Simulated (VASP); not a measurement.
# Sr (Im-3m) in VASP: a series of runs

The runs below take Sr through single point, with PBEsol.

Everything below comes from runs of VASP 6.6.1. Logs are shortened: lines on timing, memory, paths and dates and some standing lists are left out, and cuts for length are marked.

## 1. The cell of the first run

Symmetry: Im-3m, No. 229, cubic system. Conventional cell: a = 5.112 Å, b = 5.112 Å, c = 5.112 Å, α = 90.00°, β = 90.00°, γ = 90.00°. Within 5.8 Å of Sr (site symmetry m-3m) lie 14 Sr at 4.43 to 5.11 Å.

## 2. Single point, PBEsol

Contents of INCAR:

```
SYSTEM = Sr
ALGO     = Normal         ! electronic algorithm
EDIFF    = 1E-6           ! SCF threshold, eV
ENCUT    = 520            ! plane-wave cutoff, eV
GGA      = PS             ! functional
ISIF     = 2              ! what is computed and relaxed
ISMEAR   = 0              ! smearing method
LASPH    = .True.         ! aspherical terms in the spheres
LCHARG   = .False.        ! write CHGCAR
LREAL    = .False.        ! projectors in reciprocal space
LWAVE    = .False.        ! write WAVECAR
NBANDS   = 11             ! bands
NELM     = 100            ! most SCF steps
PREC     = Accurate       ! precision mode
SIGMA    = 0.1            ! smearing width, eV
```

Contents of KPOINTS:

```
k-points
0
Gamma
  6 6 6
  0 0 0
```

Contents of POSCAR:

```
Sr
1.0
   -2.5560805480      2.5560805480      2.5560805480
    2.5560805480     -2.5560805480      2.5560805480
    2.5560805480      2.5560805480     -2.5560805480
Sr
1
Direct
    0.0000000000      0.0000000000      0.0000000000
```

Potentials or basis: VASP PAW PBE potentials, release 64 (Sr_sv).

Command:

```sh
> cat potpaw_PBE.64/Sr_sv/POTCAR > POTCAR
> mpirun -np 1 vasp_std > vasp.out
```

OUTCAR:

```text
SYSTEM = Sr
   EDIFF = 1E-6
   ENCUT = 520
   GGA = PS
   ISIF = 2
   ISMEAR = 0
   LASPH = .True.
   LREAL = .False.
   NELM = 100
   PREC = Accurate

 ion  position               nearest neighbor table
   1  0.000  0.000  0.000-

  LATTYP: Found a body centered cubic cell.
 ALAT       =     5.1121610960

  Lattice vectors:

 A1 = (  -2.5560805480,   2.5560805480,   2.5560805480)
 A2 = (   2.5560805480,  -2.5560805480,   2.5560805480)
 A3 = (   2.5560805480,   2.5560805480,  -2.5560805480)

Analysis of symmetry for initial positions (statically):
=====================================================================
 Subroutine PRICEL returns:
 Original cell was already a primitive cell.

 Routine SETGRP: Setting up the symmetry group for a
 body centered cubic supercell.

 Subroutine GETGRP returns: Found 48 space group operations
 (whereof 48 operations were pure point group operations)
 out of a pool of 48 trial point group operations.

The static configuration has the point symmetry O_h .

Analysis of symmetry for dynamics (positions and initial velocities):
=====================================================================
 Subroutine PRICEL returns:
 Original cell was already a primitive cell.

 Routine SETGRP: Setting up the symmetry group for a
 body centered cubic supercell.

 Subroutine GETGRP returns: Found 48 space group operations
 (whereof 48 operations were pure point group operations)
 out of a pool of 48 trial point group operations.

The dynamic configuration has the point symmetry O_h .

 Subroutine INISYM returns: Found 48 space group operations
 (whereof 48 operations are pure point group operations),
 and found     1 'primitive' translations

----------------------------------------------------------------------------------------

                                     Primitive cell

  volume of cell :      66.8011

  direct lattice vectors                    reciprocal lattice vectors
    -2.556080548  2.556080548  2.556080548     0.000000000  0.195611989  0.195611989
     2.556080548 -2.556080548  2.556080548     0.195611989  0.000000000  0.195611989
     2.556080548  2.556080548 -2.556080548     0.195611989  0.195611989  0.000000000

  length of vectors
     4.427261377  4.427261377  4.427261377     0.276637128  0.276637128  0.276637128

[... 72 lines left out ...]
   NSW    =      0    number of steps for IOM
   IBRION =     -1    ionic relax: 0-MD 1-quasi-New 2-CG
   NFREE  =      0    steps in history (QN), initial steepest desc. (CG)
   ISIF   =      2    stress and relaxation
   ISYM   =      2    0-nonsym 1-usesym 2-fastsym
   POTIM  = 0.5000    time-step for ionic-motion
   TEBEG  =    0.0;   TEEND  =   0.0 temperature during run
   PSTRESS=    0.0 pullay stress
   NELECT =      10.0000    total number of electrons
   NUPDOWN=      -1.0000    fix difference up-down
   EMIN   =  10.00;   EMAX   =-10.00  energy-range for DOS
   EFERMI =   0.00;   METHOD = LEGACY
   ISMEAR =     0;   SIGMA  =   0.10  broadening in eV -4-tet -1-fermi 0-gaus
   EFERMI_NEDOS =   21; number of points for ismear=-14 and -15
   IALGO  =     38    algorithm
   IMIX   =      4    mixing-type and parameters
     AMIX     =   0.40;   BMIX     =  1.00
     AMIX_MAG =   1.60;   BMIX_MAG =  1.00
  volume/ion in A,a.u.               =      66.80       450.80
  Fermi-wavevector in a.u.,A,eV,Ry     =   0.869255  1.642653 10.280609  0.755603
  Thomas-Fermi vector in A             =   1.988050
   LORBIT       =      0    0 simple, 1 ext, 2 COOP (PROOUT), +10 PAW based schemes
   GGA     = PS    functional components
   LHFCALC =     F    Hartree Fock is set to
   AEXX    =    0.0000 exact exchange contribution
   IVDW    =     0    specifies the selected vdW correction
   LEPSILON=     F    determine dielectric tensor
   LRPA    =     F    only Hartree local field effects (RPA)
 non-spin polarized calculation
 Gauss-broadening in eV      SIGMA  =   0.10
  energy-cutoff  :      520.00
  volume of cell :       66.80
 maximum number of plane-waves:      1865
 NGX is ok and might be reduce to    36
   NGX = 17   NGY = 17   NGZ = 17

 number of electron      10.0000000 magnetization

 Free energy of the ion-electron system (eV)
  ---------------------------------------------------
  ext. energy  EPLUGINS =         0.00000000
  ---------------------------------------------------
  free energy    TOTEN  =        -1.70790927 eV

  energy without entropy =       -1.69504388  energy(sigma->0) =       -1.70147657

 E-fermi :   0.9408     XC(G=0):  -6.8568

 val. band max:        0.9258565905   @ k =   0.5000   0.0000   0.0000
 cond. band min:       0.9476747614   @ k =   0.5000   0.5000   0.3333
 fundamental gap:      0.0218181708
 Fermi energy:         0.9407677444

 k-point     1 :       0.0000    0.0000    0.0000
  band No.  band energies     occupation
      1     -36.0616      2.00000
      2     -17.9791      2.00000
      3     -17.9791      2.00000
      4     -17.9791      2.00000
      5      -2.4533      2.00000
      6       3.0140      0.00000
      7       3.0140      0.00000
      8       3.0140      0.00000
      9       4.1356      0.00000
     10       4.1356      0.00000
     11       8.2903      0.00000
[... 197 lines left out ...]
 k-point    16 :       0.5000    0.5000    0.5000
  band No.  band energies     occupation
      1     -36.0510      2.00000
      2     -18.0511      2.00000
      3     -18.0511      2.00000
      4     -18.0511      2.00000
      5       0.9825      0.55525
      6       0.9825      0.55525
      7       3.8138      0.00000
      8       3.8138      0.00000
      9       3.8138      0.00000
     10       5.1429      0.00000
     11       5.1429      0.00000

------------------------ aborting loop because EDIFF is reached ----------------------------------------

  FORCE on cell =-STRESS in cart. coord.  units (eV):
  Direction    XX          YY          ZZ          XY          YZ          ZX
  --------------------------------------------------------------------------------------
  -------------------------------------------------------------------------------------
  Total       -0.8466607     -0.8466607     -0.8466607      0.0000000      0.0000000      0.0000000
  in kB      -20.3065615    -20.3065615    -20.3065615      0.0000000      0.0000000      0.0000000
  external PRESSURE =     -20.3065615 kB  Pullay stress =       0.0000000 kB

 VOLUME and BASIS-vectors are now :
 -----------------------------------------------------------------------------
  energy-cutoff  :      520.00
  volume of cell :       66.80
      direct lattice vectors                 reciprocal lattice vectors
    -2.556080548  2.556080548  2.556080548     0.000000000  0.195611989  0.195611989
     2.556080548 -2.556080548  2.556080548     0.195611989  0.000000000  0.195611989
     2.556080548  2.556080548 -2.556080548     0.195611989  0.195611989  0.000000000

 POSITION                                       TOTAL-FORCE (eV/Angst)
 -----------------------------------------------------------------------------------
      0.00000      0.00000      0.00000         0.000000      0.000000      0.000000
 -----------------------------------------------------------------------------------
    total drift:                               -0.000000      0.000000      0.000000

  FREE ENERGIE OF THE ION-ELECTRON SYSTEM (eV)
  ---------------------------------------------------
  free  energy   TOTEN  =        -1.7079092653 eV

  energy  without entropy=       -1.6950438832  energy(sigma->0) =       -1.70147657
```

It took 6.5 s on 1 thread of Intel Xeon 6975P-C (Granite Rapids), shared host; peak memory 0.19 GiB.

Results:

| Item | Value |
| --- | --- |
| Free energy | -1.7079 eV |
| Pressure | -2.0 GPa |
| Band gap on the k mesh | zero (band 5 reaches 1.05 eV, above the bottom of band 6 at 0.92 eV) |

Levels at points of the mesh, in eV from the Fermi level:
| k point | band 1 | band 2 | band 3 | band 4 | band 5 | band 6 | band 7 | band 8 | band 9 | band 10 |
| --- | --- | --- | --- | --- | --- | --- | --- | --- | --- | --- |
| (0.00, 0.00, 0.00) | -37.00 | -18.92 | -18.92 | -18.92 | -3.39 | 2.07 | 2.07 | 2.07 | 3.19 | 3.19 |
| (0.50, 0.00, 0.00) | -37.00 | -19.02 | -18.95 | -18.92 | -0.96 | -0.01 | 1.13 | 2.94 | 3.56 | 4.51 |
| (0.50, 0.50, 0.50) | -36.99 | -18.99 | -18.99 | -18.99 | 0.04 | 0.04 | 2.87 | 2.87 | 2.87 | 4.20 |

Caveat: the PAW data sets were made with another functional, which shifts forces and pressure a little.

## 3. Single point, PBEsol

This run uses another cell than the first one, of 51.01 Å³/atom, 0.764 times its volume.

Contents of INCAR:

```
PREC = Accurate
ENCUT = 520
EDIFF = 1E-6
ISMEAR = 0
SIGMA = 0.1
LREAL = False
LASPH = True
NELM = 60
ALGO = Normal
ISIF = 2
LWAVE = False
LCHARG = False
GGA = PS
NBANDS = 11
```

Contents of KPOINTS:

```
regular mesh
0
Gamma
  12 12 12
```

Contents of POSCAR:

```
Sr
1.0
   -2.3362779885      2.3362779885      2.3362779885
    2.3362779885     -2.3362779885      2.3362779885
    2.3362779885      2.3362779885     -2.3362779885
Sr
1
Direct
    0.0000000000      0.0000000000      0.0000000000
```

Potentials or basis: VASP PAW PBE potentials, release 64 (Sr_sv).

Command:

```sh
> cat potpaw_PBE.64/Sr_sv/POTCAR > POTCAR
> mpirun -np 1 vasp_std > vasp.out
```

Wall time 18 s (1 thread of Intel Xeon 6975P-C (Granite Rapids), shared host); peak memory 0.19 GiB.

The run converged. Its results:

```yaml
Free_energy: -1.8397 eV
Pressure: 0.0 GPa
Band_gap_on_the_k_mesh: zero (band 5 reaches 2.12 eV, above the bottom of band 6 at 1.52 eV)
```

Levels at points of the mesh, in eV from the Fermi level:
```
           k point  band 2  band 3  band 4  band 5  band 6  band 7  band 8  band 9
(0.00, 0.00, 0.00)  -18.26  -18.26  -18.26   -3.76    2.45    2.45    2.45    3.89
(0.50, 0.00, 0.00)  -18.53  -18.35  -18.26   -1.06    0.35    1.21    3.72    4.43
(0.50, 0.50, 0.50)  -18.45  -18.45  -18.45   -0.23   -0.23    3.92    3.92    3.92
```

Caveat: the PAW data sets were made with another functional, which shifts forces and pressure a little.
